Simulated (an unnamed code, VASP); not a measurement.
## BN: VASP beside the unnamed code

File POSCAR:

```
BN
1.0
    1.8048137541     -1.8048137541      0.0000000000
    1.8048137541      0.0000000000     -1.8048137541
    8.4223438649      6.6177105922      6.6177105922
B N
6 6
Direct
    0.8680798600     -0.1319201400      0.3958000000
    0.2569631933      0.2569631933      0.2291333333
    0.4791965267      0.4791965267      0.5624666667
    0.7014298600      0.7014298600      0.8958000000
    0.0903131933      0.0903131933      0.7291333333
    0.6458465267      0.6458465267      0.0624666667
    0.5208590267      0.5208590267      0.4374666667
   -0.0902576400     -0.0902576400      0.2708000000
    0.1319756933      0.1319756933      0.6041333333
    0.3542090267      0.3542090267      0.9374666667
   -0.2569076400     -0.2569076400      0.7708000000
    0.2986256933      0.2986256933      0.1041333333
```

INCAR.step1

```
SYSTEM = BN
  PREC = Accurate
  ENCUT = 520
  ISMEAR = 0
  SIGMA = 0.05
  LREAL = .False.
  LASPH = .True.
  NELM = 80
  NBANDS = 36
  GGA = PE
  ALGO = Normal
  EDIFF = 1E-4
  LWAVE = .True.
  LCHARG = .False.
```

File INCAR.step2:

```
SYSTEM = BN
  PREC = Accurate
  ENCUT = 520
  EDIFF = 1E-7
  ISMEAR = 0
  SIGMA = 0.05
  LREAL = .False.
  LASPH = .True.
  NELM = 80
  ALGO = Normal
  ISIF = 2
  LWAVE = .False.
  LCHARG = .False.
  METAGGA = R2SCAN
  LMIXTAU = .True.
  NBANDS = 36
  ISTART = 1
```

The input KPOINTS:

```
regular mesh
0
Gamma
  10 10 2
  0 0 0
```

Input for the unnamed code:

```yaml
crystal:
  lattice:
    - [1.8048137541, -1.8048137541, 0.0]
    - [1.8048137541, 0.0, -1.8048137541]
    - [8.4223438649, 6.6177105922, 6.6177105922]
  atoms:
    - { symbol: B, position: [0.86807986, -0.13192014, 0.3958] }
    - { symbol: B, position: [0.2569631933, 0.2569631933, 0.2291333333] }
    - { symbol: B, position: [0.4791965267, 0.4791965267, 0.5624666667] }
    - { symbol: B, position: [0.70142986, 0.70142986, 0.8958] }
    - { symbol: B, position: [0.0903131933, 0.0903131933, 0.7291333333] }
    - { symbol: B, position: [0.6458465267, 0.6458465267, 0.0624666667] }
    - { symbol: "N", position: [0.5208590267, 0.5208590267, 0.4374666667] }
    - { symbol: "N", position: [-0.09025764, -0.09025764, 0.2708] }
    - { symbol: "N", position: [0.1319756933, 0.1319756933, 0.6041333333] }
    - { symbol: "N", position: [0.3542090267, 0.3542090267, 0.9374666667] }
    - { symbol: "N", position: [-0.25690764, -0.25690764, 0.7708] }
    - { symbol: "N", position: [0.2986256933, 0.2986256933, 0.1041333333] }
basis:
  ecutwfc: 500
kpoints:
  mp_grid: { grid: [10, 10, 2] }
hamiltonian:
  xc: r2scan
scf:
  occupations: { method: gaussian, width: 0.05 }
output:
  forces: true
  stress: true
  eigenvalues: true
  write_density: true
  write_potential: true
  elf: true
  volumetric_format: npy
```

Alike in both runs: task single point; functional r2SCAN; k mesh 10 × 10 × 2; occupations gaussian, width 0.05 eV; no spin polarisation.

```csv
,VASP,unnamed code
version,VASP 6.6.1,unnamed code
potentials or method,"VASP PAW PBE potentials, release 64 (B, N)","scalar-relativistic, plane waves, PAW"
plane-wave cutoff (eV),520,500
valence electrons in the cell,48,48
```

VASP gave:

```
gap on the k mesh at the Fermi level (eV)                     : 2.05
least direct gap on the mesh (eV)                             : 2.65
pressure (GPa)                                                : 6.1
traceless stress, the component that is largest in VASP (GPa) : 12.33
rms of the force components (eV/Å)                            : 0.995
```

Question: What did the unnamed code give for the same quantities?

Answer: gap on the k mesh at the Fermi level (eV): 2.06; least direct gap on the mesh (eV): 2.66; pressure (GPa): 5.1; traceless stress, the component that is largest in VASP (GPa): 12.37; rms of the force components (eV/Å): 1.001.

VASP's potentials were made for PBE, not for r2SCAN. Atom by atom the forces differ by 0.006 eV/Å (rms over components).

Run times:

- unnamed code: 24 s of wall time on 2 threads of an Arm Neoverse V2, started by `dft run input.yaml --threads 2 --pin off --max-ram 5120MiB --backend cpu --events-out ev --progress --plain --runs-dir out`.

Each run was timed once on a host shared with other jobs, which can slow it. A run may also have computed things that aren't shown. The unnamed code was a development build. These times show the scale of the cost.
